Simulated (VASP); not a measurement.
# ZnCl3 (P1) in VASP: single point with PBE

Aim: the single point of ZnCl3 with PBE.

Program: VASP 6.6.1. These are calculated values, not measurements. Logs are shortened: lines on timing, memory, paths and dates and some standing lists are left out, and cuts for length are marked.

**1. The cell of the first run**

The typed cell holds 8 atoms: a = 9.806 Å, b = 9.806 Å, c = 2.910 Å, α = 90.00°, β = 90.00°, γ = 120.00°.

**2. Single point, PBE (atoms moved at random)**

INCAR reads:

```
SYSTEM = ZnCl3
ALGO = Normal
EDIFF = 1E-7
ENCUT = 520
GGA = PE
ISIF = 2
ISMEAR = -1
LASPH = .TRUE.
LCHARG = .FALSE.
LREAL = .FALSE.
LWAVE = .FALSE.
NBANDS = 43
NELM = 100
PREC = Accurate
SIGMA = 0.05
```

KPOINTS reads:

```
k-points
0
G
  3 3 9
  0 0 0
```

POSCAR reads:

```
ZnCl3
1.0
    9.8057062174      0.0000000000      0.0000000000
   -4.9028531087      8.4919906863      0.0000000000
    0.0000000000      0.0000000000      2.9095550000
Zn Cl
2 6
Direct
    0.6637590000      0.3327340000      0.7538300000
    0.3332350000      0.6694520000      0.2591670000
    0.1593870000      0.4391270000      0.7505430000
    0.8365930000      0.5583760000      0.2679320000
    0.4481090000      0.2848730000      0.2391130000
    0.2800320000      0.8358880000      0.7304740000
    0.5539270000      0.7240120000      0.7540460000
    0.7225090000      0.1633210000      0.2585260000
```

Potentials or basis: VASP PAW PBE potentials, release 64 (Zn, Cl).

On the command line:

```console
> cat potpaw_PBE.64/Zn/POTCAR potpaw_PBE.64/Cl/POTCAR > POTCAR
> mpirun -np 1 vasp_std > vasp.out
```

OUTCAR:

```text
SYSTEM = ZnCl3
   EDIFF = 1E-7
   ENCUT = 520
   GGA = PE
   ISIF = 2
   ISMEAR = -1
   LASPH = .TRUE.
   LREAL = .FALSE.
   NELM = 100
   PREC = Accurate

 ion  position               nearest neighbor table
   1  0.664  0.333  0.754-   5 2.39   5 2.44   4 2.45   8 2.47   8 2.49   4 2.50
   2  0.333  0.669  0.259-   6 2.38   7 2.43   7 2.44   6 2.48   3 2.49   3 2.52
   3  0.159  0.439  0.751-   2 2.49   2 2.52
   4  0.837  0.558  0.268-   1 2.45   1 2.50
   5  0.448  0.285  0.239-   1 2.39   1 2.44
   6  0.280  0.836  0.730-   2 2.38   2 2.48
   7  0.554  0.724  0.754-   2 2.43   2 2.44
   8  0.723  0.163  0.259-   1 2.47   1 2.49

  LATTYP: Found a hexagonal cell.
 ALAT       =     9.8057062174
 C/A-ratio  =     0.2967205967

  Lattice vectors:

 A1 = (   9.8057062174,   0.0000000000,   0.0000000000)
 A2 = (  -4.9028531087,   8.4919906863,   0.0000000000)
 A3 = (   0.0000000000,   0.0000000000,   2.9095550000)

Analysis of symmetry for initial positions (statically):
=====================================================================
 Subroutine PRICEL returns:
 Original cell was already a primitive cell.

 Routine SETGRP: Setting up the symmetry group for a
 hexagonal supercell.

 Subroutine GETGRP returns: Found  1 space group operations
 (whereof  1 operations were pure point group operations)
 out of a pool of 24 trial point group operations.

The static configuration has the point symmetry C_1 .

Analysis of symmetry for dynamics (positions and initial velocities):
=====================================================================
 Subroutine PRICEL returns:
 Original cell was already a primitive cell.

 Routine SETGRP: Setting up the symmetry group for a
 hexagonal supercell.

 Subroutine GETGRP returns: Found  1 space group operations
 (whereof  1 operations were pure point group operations)
 out of a pool of 24 trial point group operations.

The dynamic configuration has the point symmetry C_1 .

 Subroutine INISYM returns: Found  1 space group operations
 (whereof  1 operations are pure point group operations),
 and found     1 'primitive' translations

----------------------------------------------------------------------------------------

[... 106 lines left out ...]
   EDIFFG = 0.1E-05   stopping-criterion for IOM
   NSW    =      0    number of steps for IOM
   IBRION =     -1    ionic relax: 0-MD 1-quasi-New 2-CG
   NFREE  =      0    steps in history (QN), initial steepest desc. (CG)
   ISIF   =      2    stress and relaxation
   ISYM   =      2    0-nonsym 1-usesym 2-fastsym
   POTIM  = 0.5000    time-step for ionic-motion
   TEBEG  =    0.0;   TEEND  =   0.0 temperature during run
   PSTRESS=    0.0 pullay stress
   NELECT =      66.0000    total number of electrons
   NUPDOWN=      -1.0000    fix difference up-down
   EMIN   =  10.00;   EMAX   =-10.00  energy-range for DOS
   EFERMI =   0.00;   METHOD = LEGACY
   ISMEAR =    -1;   SIGMA  =   0.05  broadening in eV -4-tet -1-fermi 0-gaus
   EFERMI_NEDOS =   21; number of points for ismear=-14 and -15
   IALGO  =     38    algorithm
   IMIX   =      4    mixing-type and parameters
     AMIX     =   0.40;   BMIX     =  1.00
     AMIX_MAG =   1.60;   BMIX_MAG =  1.00
  volume/ion in A,a.u.               =      30.28       204.37
  Fermi-wavevector in a.u.,A,eV,Ry     =   1.061250  2.005472 15.323591  1.126252
  Thomas-Fermi vector in A             =   2.196660
   LORBIT       =      0    0 simple, 1 ext, 2 COOP (PROOUT), +10 PAW based schemes
   GGA     = PE    functional components
   LHFCALC =     F    Hartree Fock is set to
   AEXX    =    0.0000 exact exchange contribution
   IVDW    =     0    specifies the selected vdW correction
   LEPSILON=     F    determine dielectric tensor
   LRPA    =     F    only Hartree local field effects (RPA)
 non-spin polarized calculation
  energy-cutoff  :      520.00
  volume of cell :      242.28
 maximum number of plane-waves:      6570
 NGX is ok and might be reduce to    80
   NGX = 37   NGY = 37   NGZ = 11

 number of electron      66.0000000 magnetization

 Free energy of the ion-electron system (eV)
  ---------------------------------------------------
  ext. energy  EPLUGINS =         0.00000000
  ---------------------------------------------------
  free energy    TOTEN  =       -17.40067577 eV

  energy without entropy =      -17.34011378  energy(sigma->0) =      -17.37039478

 E-fermi :  -1.4997     XC(G=0):  -7.2700

 val. band max:       -1.5016420122   @ k =  -0.3333   0.3333   0.1111
 cond. band min:      -1.4987203257   @ k =   0.3333   0.3333   0.1111
 fundamental gap:      0.0029216865
 Fermi energy:        -1.4997388638

 k-point     1 :       0.0000    0.0000    0.0000
  band No.  band energies     occupation
      1     -16.2709      2.00000
      2     -16.1508      2.00000
      3     -15.7431      2.00000
      4     -15.7416      2.00000
      5     -15.6843      2.00000
      6     -15.6803      2.00000
[... 1093 lines left out ...]
     42       6.4913      0.00000
     43       7.6003      0.00000

 [... further k-points ...]

------------------------ aborting loop because EDIFF is reached ----------------------------------------

  FORCE on cell =-STRESS in cart. coord.  units (eV):
  Direction    XX          YY          ZZ          XY          YZ          ZX
  --------------------------------------------------------------------------------------
  -------------------------------------------------------------------------------------
  Total        0.9933266     -0.0005489      2.4735923      0.0037342      0.0469801      0.1264547
  in kB        6.5688251     -0.0036300     16.3577570      0.0246939      0.3106770      0.8362393
  external PRESSURE =       7.6409840 kB  Pullay stress =       0.0000000 kB

 VOLUME and BASIS-vectors are now :
 -----------------------------------------------------------------------------
  energy-cutoff  :      520.00
  volume of cell :      242.28
      direct lattice vectors                 reciprocal lattice vectors
     9.805706217  0.000000000  0.000000000     0.101981436  0.058879009  0.000000000
    -4.902853109  8.491990686  0.000000000     0.000000000  0.117758019  0.000000000
     0.000000000  0.000000000  2.909555000     0.000000000  0.000000000  0.343695170

 POSITION                                       TOTAL-FORCE (eV/Angst)
 -----------------------------------------------------------------------------------
      4.87728      2.82557      2.19331         0.202952      0.037323     -0.020000
     -0.01462      5.68498      0.75406        -0.013702     -0.179367     -0.109339
     -0.59007      3.72906      2.18375         0.066691      0.161116      0.030698
      5.46575      4.74172      0.77956         0.024524     -0.030711      0.026432
      2.99733      2.41914      0.69571        -0.156752     -0.097280     -0.016367
     -1.35232      7.09835      2.12535        -0.161730      0.060938      0.026550
      1.88192      6.14830      2.19394         0.116812     -0.041621      0.055748
      6.28397      1.38692      0.75220        -0.078794      0.089601      0.006278
 -----------------------------------------------------------------------------------
    total drift:                                0.000422      0.001056      0.001783

  FREE ENERGIE OF THE ION-ELECTRON SYSTEM (eV)
  ---------------------------------------------------
  free  energy   TOTEN  =       -17.4006757728 eV

  energy  without entropy=      -17.3401137828  energy(sigma->0) =      -17.37039478
```

stdout:

```text
POSCAR found type information on POSCAR ZnCl
 POSCAR found :  2 types and       8 ions
 scaLAPACK will be used
 LDA part: xc-table for (Slater+PW92), standard interpolation
 POSCAR, INCAR and KPOINTS ok, starting setup
 FFT: planning ... GRIDC
 FFT: planning ... GRID_SOFT
 FFT: planning ... GRID
 WAVECAR not read
 entering main loop
```

Run time: 7.6 min. Hardware: 1 thread of AMD EPYC 9R45 (Zen 5), shared host; peak memory 0.54 GiB.

Results:

- Free energy: -17.4007 eV
- Pressure: 0.8 GPa
- Largest force: 0.211 eV/Å
- Band gap on the k mesh: zero (bands 33 and 34 overlap by 1.57 eV)

Forces on the atoms (eV/Å):
```
Zn   0.203  0.037 -0.020
Zn  -0.014 -0.179 -0.109
Cl   0.067  0.161  0.031
Cl   0.025 -0.031  0.026
Cl  -0.157 -0.097 -0.016
Cl  -0.162  0.061  0.027
Cl   0.117 -0.042  0.056
Cl  -0.079  0.090  0.006
```

Caveat: the cell differs from its parent crystal (atoms moved at random).
